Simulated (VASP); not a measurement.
# Si3Ge (I4mm) in VASP: single point with PBE

Aim: the single point of Si3Ge with PBE.

All numbers are computed with VASP 6.6.1; they aren't measurements. Logs are shortened: lines on timing, memory, paths and dates and some standing lists are left out, and cuts for length are marked.

## Step 1: The cell of the first run

The structure is tetragonal, space group I4mm (No. 107). Conventional cell: a = 4.202 Å, b = 4.202 Å, c = 7.207 Å, α = 90.00°, β = 90.00°, γ = 90.00°. Within 3.7 Å of Si (site symmetry 2mm) lie 10 Si at 2.76 to 3.60 Å and 4 Ge at 2.77 Å. Within 3.7 Å of Si (site symmetry 4mm) lie 8 Si at 2.76 to 2.77 Å and 6 Ge at 2.97 to 3.62 Å. Ge (site symmetry 4mm) has 14 Si at 2.77 to 3.62 Å within 3.7 Å.

The cell was generated, and may not be a known phase.

## Step 2: Single point, PBE

INCAR reads:

```
SYSTEM = Si3Ge
PREC     = Accurate       ! precision mode
ENCUT    = 500            ! plane-wave cutoff, eV
EDIFF    = 1E-6           ! SCF threshold, eV
ISMEAR   = 0              ! smearing method
SIGMA    = 0.2            ! smearing width, eV
LREAL    = .False.        ! projectors in reciprocal space
LASPH    = .True.         ! aspherical terms in the spheres
NELM     = 120            ! most SCF steps
ALGO     = Normal         ! electronic algorithm
ISIF     = 2              ! what is computed and relaxed
LWAVE    = .False.        ! write WAVECAR
LCHARG   = .False.        ! write CHGCAR
GGA      = PE             ! functional
NBANDS   = 21             ! bands
GGA_COMPAT= .False.
```

KPOINTS reads:

```
Automatic mesh
0
Gamma
  6 6 6
  0 0 0
```

POSCAR reads:

```
Si3Ge
1.0
   -2.1007505849      2.1007505849      3.6035028295
    2.1007505849     -2.1007505849      3.6035028295
    2.1007505849      2.1007505849     -3.6035028295
Si Ge
3 1
Direct
    0.3063254545      0.8063254545      0.5000000000
    0.8063254545      0.3063254545      0.5000000000
    0.0547925935      0.0547925935      0.0000000000
    0.5565060874      0.5565060874      0.0000000000
```

Potentials or basis: VASP PAW PBE potentials, release 64 (Si, Ge_d).

Run with:

```bash
cat potpaw_PBE.64/Si/POTCAR potpaw_PBE.64/Ge_d/POTCAR > POTCAR
mpirun -np 1 vasp_std > vasp.out
```

OUTCAR:

```text
SYSTEM = Si3Ge
   PREC = Accurate
   ENCUT = 500
   EDIFF = 1E-6
   ISMEAR = 0
   LREAL = .False.
   LASPH = .True.
   NELM = 120
   ISIF = 2
   GGA = PE

 ion  position               nearest neighbor table
   1  0.306  0.806  0.500-   3 2.76   3 2.76   4 2.77   4 2.77   4 2.77   4 2.77   3 2.77   3 2.77
                             2 2.97   2 2.97   2 2.97   2 2.97
   2  0.806  0.306  0.500-   3 2.76   3 2.76   4 2.77   4 2.77   4 2.77   4 2.77   3 2.77   3 2.77
                             1 2.97   1 2.97   1 2.97   1 2.97
   3  0.055  0.055  0.000-   1 2.76   2 2.76   2 2.76   1 2.76   1 2.77   2 2.77   2 2.77   1 2.77
                             4 2.97   4 2.97   4 2.97   4 2.97
   4  0.557  0.557  0.000-   1 2.77   2 2.77   1 2.77   2 2.77   1 2.77   2 2.77   1 2.77   2 2.77
                             3 2.97   3 2.97   3 2.97   3 2.97

  LATTYP: Found a body centered tetragonal cell.
 ALAT       =     4.2015011698
 C/A-ratio  =     1.7153406289

  Lattice vectors:

 A1 = (  -2.1007505849,   2.1007505849,   3.6035028295)
 A2 = (   2.1007505849,  -2.1007505849,   3.6035028295)
 A3 = (   2.1007505849,   2.1007505849,  -3.6035028295)

Analysis of symmetry for initial positions (statically):
=====================================================================
 Subroutine PRICEL returns:
 Original cell was already a primitive cell.

 Routine SETGRP: Setting up the symmetry group for a
 body centered tetragonal supercell.

 Subroutine GETGRP returns: Found  8 space group operations
 (whereof  8 operations were pure point group operations)
 out of a pool of 16 trial point group operations.

The static configuration has the point symmetry C_4v.

Analysis of symmetry for dynamics (positions and initial velocities):
=====================================================================
 Subroutine PRICEL returns:
 Original cell was already a primitive cell.

 Routine SETGRP: Setting up the symmetry group for a
 body centered tetragonal supercell.

 Subroutine GETGRP returns: Found  8 space group operations
 (whereof  8 operations were pure point group operations)
 out of a pool of 16 trial point group operations.

The dynamic configuration has the point symmetry C_4v.

 Subroutine INISYM returns: Found  8 space group operations
 (whereof  8 operations are pure point group operations),
 and found     1 'primitive' translations

----------------------------------------------------------------------------------------

                                     Primitive cell

  volume of cell :      63.6112

[... 95 lines left out ...]
   NSW    =      0    number of steps for IOM
   IBRION =     -1    ionic relax: 0-MD 1-quasi-New 2-CG
   NFREE  =      0    steps in history (QN), initial steepest desc. (CG)
   ISIF   =      2    stress and relaxation
   ISYM   =      2    0-nonsym 1-usesym 2-fastsym
   POTIM  = 0.5000    time-step for ionic-motion
   TEBEG  =    0.0;   TEEND  =   0.0 temperature during run
   PSTRESS=    0.0 pullay stress
   NELECT =      26.0000    total number of electrons
   NUPDOWN=      -1.0000    fix difference up-down
   EMIN   =  10.00;   EMAX   =-10.00  energy-range for DOS
   EFERMI =   0.00;   METHOD = LEGACY
   ISMEAR =     0;   SIGMA  =   0.20  broadening in eV -4-tet -1-fermi 0-gaus
   EFERMI_NEDOS =   21; number of points for ismear=-14 and -15
   IALGO  =     38    algorithm
   IMIX   =      4    mixing-type and parameters
     AMIX     =   0.40;   BMIX     =  1.00
     AMIX_MAG =   1.60;   BMIX_MAG =  1.00
  volume/ion in A,a.u.               =      15.90       107.32
  Fermi-wavevector in a.u.,A,eV,Ry     =   1.214940  2.295903 20.083261  1.476078
  Thomas-Fermi vector in A             =   2.350343
   LORBIT       =      0    0 simple, 1 ext, 2 COOP (PROOUT), +10 PAW based schemes
   GGA     = PE    functional components
   LHFCALC =     F    Hartree Fock is set to
   AEXX    =    0.0000 exact exchange contribution
   IVDW    =     0    specifies the selected vdW correction
   LEPSILON=     F    determine dielectric tensor
   LRPA    =     F    only Hartree local field effects (RPA)
 non-spin polarized calculation
 Gauss-broadening in eV      SIGMA  =   0.20
  energy-cutoff  :      500.00
  volume of cell :       63.61
 maximum number of plane-waves:      1637
 NGX is ok and might be reduce to    36

 number of electron      25.9999994 magnetization

 Free energy of the ion-electron system (eV)
  ---------------------------------------------------
  ext. energy  EPLUGINS =         0.00000000
  ---------------------------------------------------
  free energy    TOTEN  =       -18.66644792 eV

  energy without entropy =      -18.63022349  energy(sigma->0) =      -18.64833570

 E-fermi :   8.9550     XC(G=0): -11.1590

 val. band max:        8.8750660683   @ k =  -0.1667   0.3333   0.1667
 cond. band min:       9.0026267562   @ k =  -0.3333   0.3333   0.3333
 fundamental gap:      0.1275606880
 Fermi energy:         8.9550011848

 k-point     1 :       0.0000    0.0000    0.0000
  band No.  band energies     occupation
      1     -15.8482      2.00000
      2     -15.8399      2.00000
      3     -15.8359      2.00000
      4     -15.8359      2.00000
      5     -15.8208      2.00000
      6      -4.9844      2.00000
[... 565 lines left out ...]
     20      14.6262      0.00000
     21      15.4167      0.00000

 [... further k-points ...]

------------------------ aborting loop because EDIFF is reached ----------------------------------------

  FORCE on cell =-STRESS in cart. coord.  units (eV):
  Direction    XX          YY          ZZ          XY          YZ          ZX
  --------------------------------------------------------------------------------------
  -------------------------------------------------------------------------------------
  Total       -0.0405402     -0.0405402      0.0806950      0.0000000      0.0000000      0.0000000
  in kB       -1.0210865     -1.0210865      2.0324661      0.0000000      0.0000000      0.0000000
  external PRESSURE =      -0.0032356 kB  Pullay stress =       0.0000000 kB

 VOLUME and BASIS-vectors are now :
 -----------------------------------------------------------------------------
  energy-cutoff  :      500.00
  volume of cell :       63.61
      direct lattice vectors                 reciprocal lattice vectors
    -2.100750585  2.100750585  3.603502830     0.000000000  0.238010168  0.138753880
     2.100750585 -2.100750585  3.603502830     0.238010168  0.000000000  0.138753880
     2.100750585  2.100750585 -3.603502830     0.238010168  0.238010168  0.000000000

 POSITION                                       TOTAL-FORCE (eV/Angst)
 -----------------------------------------------------------------------------------
      2.10075      0.00000      2.20769        -0.000000     -0.000000     -0.005097
      0.00000      2.10075      2.20769         0.000000      0.000000     -0.005097
      0.00000      0.00000      0.39489         0.000000      0.000000      0.011579
      0.00000      0.00000      4.01074        -0.000000     -0.000000     -0.001385
 -----------------------------------------------------------------------------------
    total drift:                               -0.000000     -0.000000      0.000078

  FREE ENERGIE OF THE ION-ELECTRON SYSTEM (eV)
  ---------------------------------------------------
  free  energy   TOTEN  =       -18.6664479162 eV

  energy  without entropy=      -18.6302234914  energy(sigma->0) =      -18.64833570
```

OSZICAR:

```text
N       E                     dE             d eps       ncg     rms          rms(c)
DAV:   1     0.148929280547E+03    0.14893E+03   -0.11528E+04  1581   0.214E+03
DAV:   2     0.133721639409E+01   -0.14759E+03   -0.14137E+03  1384   0.572E+02
DAV:   3    -0.181893337411E+02   -0.19527E+02   -0.19275E+02  1538   0.986E+01
DAV:   4    -0.187306235378E+02   -0.54129E+00   -0.54051E+00  1532   0.162E+01
DAV:   5    -0.187415371991E+02   -0.10914E-01   -0.10913E-01  1562   0.286E+00    0.414E+00
DAV:   6    -0.186907234668E+02    0.50814E-01   -0.40262E-02  1702   0.255E+00    0.231E+00
DAV:   7    -0.186670248918E+02    0.23699E-01   -0.34154E-02  1730   0.146E+00    0.174E-01
DAV:   8    -0.186664617025E+02    0.56319E-03   -0.24504E-03  1742   0.655E-01    0.114E-01
DAV:   9    -0.186664466870E+02    0.15015E-04   -0.15175E-04  1491   0.859E-02    0.477E-02
DAV:  10    -0.186664484555E+02   -0.17685E-05   -0.79094E-06  1480   0.171E-02    0.782E-03
DAV:  11    -0.186664479162E+02    0.53930E-06   -0.49955E-07   948   0.440E-03
   1 F= -.18666448E+02 E0= -.18648336E+02  d E =-.362244E-01
```

stdout:

```text
POSCAR found type information on POSCAR SiGe
 POSCAR found :  2 types and       4 ions
 scaLAPACK will be used
 LDA part: xc-table for (Slater+PW92), standard interpolation
 POSCAR, INCAR and KPOINTS ok, starting setup
 FFT: planning ... GRIDC
 FFT: planning ... GRID_SOFT
 FFT: planning ... GRID
 WAVECAR not read
 entering main loop
```

Run time: 42 s. Hardware: 1 thread of Intel Xeon (Emerald Rapids), shared host; peak memory 0.21 GiB.

Results:

```yaml
Free_energy: -18.6664 eV
Pressure: 0.0 GPa
Largest_force: 0.012 eV/Å
Band_gap_on_the_k_mesh: zero (bands 13 and 14 overlap by 5.84 eV)
```

Forces on the atoms (eV/Å):
```
Si   0.000  0.000 -0.005
Si   0.000  0.000 -0.005
Si   0.000  0.000  0.012
Ge   0.000  0.000 -0.001
```

The gap in the log of VASP goes by the Fermi energy; the results here count the filled bands.